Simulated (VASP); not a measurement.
# Ge (P4_32_12) in VASP: single point with PBEsol

Aim: the single point of Ge with PBEsol.

Everything below comes from runs of VASP 6.6.1. Logs are shortened: lines on timing, memory, paths and dates and some standing lists are left out, and cuts for length are marked.

**Measured values to compare with.**

“Properties of the exotic metastable ST12 germanium allotrope”, 2017, pmc:5216117 reports, for a powder of Ge: band gap 0.74 ± 0.02 eV (optical).

The runs below are set against these values where they give the same quantity.

## 1. The cell of the first run

The structure is tetragonal, space group P4_32_12 (No. 96). The conventional cell has a = 5.925 Å, b = 5.925 Å, c = 6.971 Å, α = 90.00°, β = 90.00°, γ = 90.00°. Within 3.3 Å of Ge (site symmetry 2) lie 4 Ge at 2.48 to 2.49 Å. Within 3.3 Å of Ge (site symmetry 1) lie 4 Ge at 2.48 to 2.51 Å.

## 2. Single point, PBEsol

The input, INCAR:

```
PREC = Accurate
ENCUT = 520
EDIFF = 1E-6
ISMEAR = 0
SIGMA = 0.02
LREAL = False
LASPH = True
NELM = 60
ALGO = Normal
ISIF = 2
LWAVE = False
LCHARG = False
GGA = PS
NBANDS = 96
```

The input, KPOINTS:

```
regular mesh
0
Gamma
  6 6 4
```

The input, POSCAR:

```
Ge
1.0
    5.9247117749      0.0000000000      0.0000000000
    0.0000000000      5.9247117749      0.0000000000
    0.0000000000      0.0000000000      6.9711568893
Ge
12
Direct
    0.0886848371      0.0886848371      0.0000000000
    0.4113151629      0.5886848371      0.7500000000
    0.9113151629      0.9113151629      0.5000000000
    0.5886848371      0.4113151629      0.2500000000
    0.1716473526      0.3694250633      0.2567869365
    0.1305749367      0.6716473526      0.0067869365
    0.8283526474      0.6305749367      0.7567869365
    0.8694250633      0.3283526474      0.5067869365
    0.6716473526      0.1305749367     -0.0067869365
    0.6305749367      0.8283526474      0.2432130635
    0.3283526474      0.8694250633      0.4932130635
    0.3694250633      0.1716473526      0.7432130635
```

Potentials or basis: VASP PAW PBE potentials, release 64 (Ge_d).

Command:

```bash
$ cat potpaw_PBE.64/Ge_d/POTCAR > POTCAR
$ mpirun -np 1 vasp_std > vasp.out
```

OUTCAR:

```text
PREC = Accurate
   ENCUT = 520
   EDIFF = 1E-6
   ISMEAR = 0
   LREAL = False
   LASPH = True
   NELM = 60
   ISIF = 2
   GGA = PS

 ion  position               nearest neighbor table
   1  0.089  0.089  0.000-   6 2.48   9 2.48   5 2.49  12 2.49
   2  0.411  0.589  0.750-   7 2.48  12 2.48  11 2.49   6 2.49
   3  0.911  0.911  0.500-   8 2.48  11 2.48  10 2.49   7 2.49
   4  0.589  0.411  0.250-   5 2.48  10 2.48   9 2.49   8 2.49
   5  0.172  0.369  0.257-   4 2.48   1 2.49   6 2.51   8 2.51
   6  0.131  0.672  0.007-   1 2.48   2 2.49   5 2.51   7 2.51
   7  0.828  0.631  0.757-   2 2.48   3 2.49   6 2.51   8 2.51
   8  0.869  0.328  0.507-   3 2.48   4 2.49   5 2.51   7 2.51
   9  0.672  0.131  0.993-   1 2.48   4 2.49  10 2.51  12 2.51
  10  0.631  0.828  0.243-   4 2.48   3 2.49   9 2.51  11 2.51
  11  0.328  0.869  0.493-   3 2.48   2 2.49  10 2.51  12 2.51
  12  0.369  0.172  0.743-   2 2.48   1 2.49   9 2.51  11 2.51

  LATTYP: Found a simple tetragonal cell.
 ALAT       =     5.9247117749
 C/A-ratio  =     1.1766238011

  Lattice vectors:

 A1 = (   5.9247117749,   0.0000000000,   0.0000000000)
 A2 = (   0.0000000000,   5.9247117749,   0.0000000000)
 A3 = (   0.0000000000,   0.0000000000,   6.9711568893)

Analysis of symmetry for initial positions (statically):
=====================================================================
 Subroutine PRICEL returns:
 Original cell was already a primitive cell.

 Routine SETGRP: Setting up the symmetry group for a
 simple tetragonal supercell.

 Subroutine GETGRP returns: Found  8 space group operations
 (whereof  2 operations were pure point group operations)
 out of a pool of 16 trial point group operations.

The static configuration has the point symmetry C_2 .
 The point group associated with its full space group is D_4 .

Analysis of symmetry for dynamics (positions and initial velocities):
=====================================================================
 Subroutine PRICEL returns:
 Original cell was already a primitive cell.

 Routine SETGRP: Setting up the symmetry group for a
 simple tetragonal supercell.

 Subroutine GETGRP returns: Found  8 space group operations
 (whereof  2 operations were pure point group operations)
 out of a pool of 16 trial point group operations.

The dynamic configuration has the point symmetry C_2 .
 The point group associated with its full space group is D_4 .

 Subroutine INISYM returns: Found  8 space group operations
 (whereof  2 operations are pure point group operations),
 and found     1 'primitive' translations

----------------------------------------------------------------------------------------

                                     Primitive cell

  volume of cell :     244.7030

  direct lattice vectors                    reciprocal lattice vectors
     5.924711775  0.000000000  0.000000000     0.168784582  0.000000000  0.000000000
     0.000000000  5.924711775  0.000000000     0.000000000  0.168784582  0.000000000
     0.000000000  0.000000000  6.971156889     0.000000000  0.000000000  0.143448213

  length of vectors
     5.924711775  5.924711775  6.971156889     0.168784582  0.168784582  0.143448213

  position of ions in fractional coordinates (direct lattice)
     0.088684837  0.088684837  0.000000000
     0.411315163  0.588684837  0.750000000
     0.911315163  0.911315163  0.500000000
     0.588684837  0.411315163  0.250000000
     0.171647353  0.369425063  0.256786936
     0.130574937  0.671647353  0.006786936
     0.828352647  0.630574937  0.756786936
     0.869425063  0.328352647  0.506786936
     0.671647353  0.130574937  0.993213064
     0.630574937  0.828352647  0.243213064
     0.328352647  0.869425063  0.493213064
     0.369425063  0.171647353  0.743213064

  ion indices of the primitive-cell ions
   primitive index   ion index
                 1           1
                 2           2
                 3           3
                 4           4
                 5           5
                 6           6
                 7           7
                 8           8
                 9           9
                10          10
                11          11
                12          12

----------------------------------------------------------------------------------------

 KPOINTS: regular mesh

Automatic generation of k-mesh.
 Grid dimensions read from file:
 generate k-points for:    6    6    4

 Generating k-lattice:

  Cartesian coordinates                     Fractional coordinates (reciprocal lattice)
     0.028130764  0.000000000  0.000000000     0.166666667  0.000000000  0.000000000
     0.000000000  0.028130764  0.000000000     0.000000000  0.166666667  0.000000000
     0.000000000  0.000000000  0.035862053     0.000000000  0.000000000  0.250000000

  Length of vectors
     0.028130764  0.028130764  0.035862053

  Shift w.r.t. Gamma in fractional coordinates (k-lattice)
     0.000000000  0.000000000  0.000000000

 Subroutine IBZKPT returns following result:
 ===========================================

 Found     30 irreducible k-points:

 Following reciprocal coordinates:
            Coordinates               Weight
  0.000000  0.000000  0.000000      1.000000
  0.166667  0.000000  0.000000      4.000000
  0.333333  0.000000  0.000000      4.000000
  0.500000  0.000000  0.000000      2.000000
  0.166667  0.166667  0.000000      4.000000
  0.333333  0.166667  0.000000      8.000000
[... 16 lines left out ...]
  0.333333  0.000000  0.500000      4.000000
  0.500000  0.000000  0.500000      2.000000
 [... further k-points ...]
   k-points           NKPTS =     30   k-points in BZ     NKDIM =     30   number of bands    NBANDS=     96
   number of dos      NEDOS =    301   number of ions     NIONS =     12
   total plane-waves  NPLWV = 124416
   dimension x,y,z NGX =    48 NGY =   48 NGZ =   54
   dimension x,y,z NGXF=    96 NGYF=   96 NGZF=  108
   ions per type =              12
   NGX,Y,Z   is equivalent  to a cutoff of  13.47, 13.47, 12.88 a.u.
   NGXF,Y,Z  is equivalent  to a cutoff of  26.94, 26.94, 25.76 a.u.
 SYSTEM =  unknown system
   PREC   = accura    normal or accurate (medium, high low for compatibility)
   ISTART =      0    job   : 0-new  1-cont  2-samecut
   ICHARG =      2    charge: 1-file 2-atom 10-const
   ISPIN  =      1    spin polarized calculation?
   LNONCOLLINEAR =      F non collinear calculations
   LSORBIT =      F    spin-orbit coupling
   LASPH  =      T    aspherical Exc in radial PAW
   ENCUT  =  520.0 eV  38.22 Ry    6.18 a.u.  11.02 11.02 12.96*2*pi/ulx,y,z
   NELM   =     60;   NELMIN=  2; NELMDL= -5     # of ELM steps
   EDIFF  = 0.1E-05   stopping-criterion for ELM
   LREAL  =      F    real-space projection
   EDIFFG = 0.1E-04   stopping-criterion for IOM
   NSW    =      0    number of steps for IOM
   IBRION =     -1    ionic relax: 0-MD 1-quasi-New 2-CG
   NFREE  =      0    steps in history (QN), initial steepest desc. (CG)
   ISIF   =      2    stress and relaxation
   ISYM   =      2    0-nonsym 1-usesym 2-fastsym
   POTIM  = 0.5000    time-step for ionic-motion
   TEBEG  =    0.0;   TEEND  =   0.0 temperature during run
   PSTRESS=    0.0 pullay stress
   NELECT =     168.0000    total number of electrons
   NUPDOWN=      -1.0000    fix difference up-down
   EMIN   =  10.00;   EMAX   =-10.00  energy-range for DOS
   EFERMI =   0.00;   METHOD = LEGACY
   ISMEAR =     0;   SIGMA  =   0.02  broadening in eV -4-tet -1-fermi 0-gaus
   EFERMI_NEDOS =   21; number of points for ismear=-14 and -15
   IALGO  =     38    algorithm
   IMIX   =      4    mixing-type and parameters
     AMIX     =   0.40;   BMIX     =  1.00
     AMIX_MAG =   1.60;   BMIX_MAG =  1.00
  volume/ion in A,a.u.               =      20.39       137.61
  Fermi-wavevector in a.u.,A,eV,Ry     =   1.444214  2.729168 28.378399  2.085753
  Thomas-Fermi vector in A             =   2.562534
   LORBIT       =      0    0 simple, 1 ext, 2 COOP (PROOUT), +10 PAW based schemes
   GGA     = PS    functional components
   LHFCALC =     F    Hartree Fock is set to
   AEXX    =    0.0000 exact exchange contribution
   IVDW    =     0    specifies the selected vdW correction
   LEPSILON=     F    determine dielectric tensor
   LRPA    =     F    only Hartree local field effects (RPA)
 non-spin polarized calculation
 Gauss-broadening in eV      SIGMA  =   0.02
  energy-cutoff  :      520.00
  volume of cell :      244.70
 maximum number of plane-waves:      6640
 NGX is ok and might be reduce to    48

 number of electron     167.9999935 magnetization

 Free energy of the ion-electron system (eV)
  ---------------------------------------------------
  ext. energy  EPLUGINS =         0.00000000
  ---------------------------------------------------
  free energy    TOTEN  =       -57.90772135 eV

  energy without entropy =      -57.90772135  energy(sigma->0) =      -57.90772135

 E-fermi :   5.3901     XC(G=0): -10.8370

 val. band max:        5.2397199644   @ k =   0.3333   0.3333   0.0000
 cond. band min:       5.6956187647   @ k =   0.3333   0.3333   0.0000
 fundamental gap:      0.4558988004
 Fermi energy:         5.3900947370

 k-point     1 :       0.0000    0.0000    0.0000
  band No.  band energies     occupation
      1     -19.0601      2.00000
      2     -19.0328      2.00000
      3     -19.0328      2.00000
      4     -19.0148      2.00000
      5     -19.0148      2.00000
      6     -19.0141      2.00000
[... 88 lines left out ...]
     95      10.0685      0.00000
     96      10.0685      0.00000

 k-point     2 :       0.1667    0.0000    0.0000
  band No.  band energies     occupation
      1     -19.0569      2.00000
      2     -19.0342      2.00000
      3     -19.0306      2.00000
      4     -19.0192      2.00000
      5     -19.0150      2.00000
      6     -19.0138      2.00000
[... 2167 lines left out ...]
     95       9.8744      0.00000
     96       9.8744      0.00000

 k-point    24 :       0.5000    0.0000    0.5000
  band No.  band energies     occupation
      1     -19.0402      2.00000
      2     -19.0402      2.00000
      3     -19.0377      2.00000
      4     -19.0377      2.00000
      5     -19.0144      2.00000
      6     -19.0144      2.00000
[... 88 lines left out ...]
     95       9.6278      0.00000
     96       9.6278      0.00000

 [... further k-points ...]
[... 5 lines left out ...]
  --------------------------------------------------------------------------------------
  -------------------------------------------------------------------------------------
  Total       -0.0093506     -0.0093506      0.0219941      0.0000000      0.0000000      0.0000000
  in kB       -0.0612227     -0.0612227      0.1440047      0.0000000      0.0000000      0.0000000
  external PRESSURE =       0.0071865 kB  Pullay stress =       0.0000000 kB

 VOLUME and BASIS-vectors are now :
 -----------------------------------------------------------------------------
  energy-cutoff  :      520.00
  volume of cell :      244.70
      direct lattice vectors                 reciprocal lattice vectors
     5.924711775  0.000000000  0.000000000     0.168784582  0.000000000  0.000000000
     0.000000000  5.924711775  0.000000000     0.000000000  0.168784582  0.000000000
     0.000000000  0.000000000  6.971156889     0.000000000  0.000000000  0.143448213

 POSITION                                       TOTAL-FORCE (eV/Angst)
 -----------------------------------------------------------------------------------
      0.52543      0.52543      0.00000        -0.001278     -0.001278      0.000000
      2.43692      3.48779      5.22837         0.001278     -0.001278      0.000000
      5.39928      5.39928      3.48558         0.001278      0.001278      0.000000
      3.48779      2.43692      1.74279        -0.001278      0.001278      0.000000
      1.01696      2.18874      1.79010         0.003125      0.003189     -0.001929
      0.77362      3.97932      0.04731        -0.003189      0.003125     -0.001929
      4.90775      3.73597      5.27568        -0.003125     -0.003189     -0.001929
      5.15109      1.94539      3.53289         0.003189     -0.003125     -0.001929
      3.97932      0.77362      6.92384         0.003125     -0.003189      0.001929
      3.73597      4.90775      1.69548        -0.003189     -0.003125      0.001929
      1.94539      5.15109      3.43827        -0.003125      0.003189      0.001929
      2.18874      1.01696      5.18105         0.003189      0.003125      0.001929
 -----------------------------------------------------------------------------------
    total drift:                                0.000000     -0.000000      0.000000

  FREE ENERGIE OF THE ION-ELECTRON SYSTEM (eV)
  ---------------------------------------------------
  free  energy   TOTEN  =       -57.9077213457 eV

  energy  without entropy=      -57.9077213457  energy(sigma->0) =      -57.90772135
```

Run time: 6.9 min. Hardware: 1 thread of Intel Xeon 6975P-C (Granite Rapids), shared host; peak memory 0.6 GiB.

What came out:

| Property | Result |
| --- | --- |
| Free energy | -57.9077 eV |
| Pressure | 0.0 GPa |
| Largest force | 0.005 eV/Å |
| Band gap on the k mesh | 0.46 eV |

Forces on the atoms (eV/Å):
```
Ge  -0.001 -0.001  0.000
Ge   0.001 -0.001  0.000
Ge   0.001  0.001  0.000
Ge  -0.001  0.001  0.000
Ge   0.003  0.003 -0.002
Ge  -0.003  0.003 -0.002
Ge  -0.003 -0.003 -0.002
Ge   0.003 -0.003 -0.002
Ge   0.003 -0.003  0.002
Ge  -0.003 -0.003  0.002
Ge  -0.003  0.003  0.002
Ge   0.003  0.003  0.002
```

Caveat: the PAW data sets were made with another functional, which shifts forces and pressure a little.

## 3. Against experiment

Step 2. Measured gap of Ge: 0.74 eV (optical; powder; “Properties of the exotic metastable ST12 germanium allotrope”, 2017, pmc:5216117). This calculation gives 0.46 eV (-0.28 eV). Spin-orbit coupling on Ge is left out. The value is that of PBEsol on a finite k mesh, which can miss the band edges, without temperature or zero-point motion. Semilocal functionals fall short of measured gaps as a rule.
